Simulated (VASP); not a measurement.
Here is a VASP 6.6.1 calculation.

INCAR

```
PREC = Accurate
ENCUT = 1330
EDIFF = 1E-6
ISMEAR = 0
SIGMA = 0.02
LREAL = False
LASPH = True
NELM = 120
ALGO = Normal
ISIF = 2
LWAVE = False
LCHARG = False
GGA = CA
NBANDS = 26
GGA_COMPAT = False
```

File KPOINTS:

```
regular mesh
0
Gamma
  12 12 6
```

Contents of POSCAR:

```
GaN
1.0
    3.1517989841      0.0000000000      0.0000000000
   -1.5758994921      2.7295379879      0.0000000000
    0.0000000000      0.0000000000      5.1384824027
Ga N
2 2
Direct
    0.6666666667      0.3333333333      0.4992976319
    0.3333333333      0.6666666667      0.9992976319
    0.6666666667      0.3333333333      0.8757023681
    0.3333333333      0.6666666667      0.3757023681
```

Potentials or basis: VASP PAW LDA potentials, release 64 (Ga_d, N_h).

Command:

```sh
$ cat potpaw_LDA.64/Ga_d/POTCAR potpaw_LDA.64/N_h/POTCAR > POTCAR
$ mpirun -np 1 vasp_std > vasp.out
```

Task: Predict the pressure.

Result: 1.2 GPa.

Task: Estimate the band gap on the k mesh.

Result: 2.15 eV.

The LDA single point behind this (4 atoms in its input) took 5.7 min on one MPI rank of AMD EPYC 7R13 (Zen 3). The host was shared with other jobs, which can slow a run.
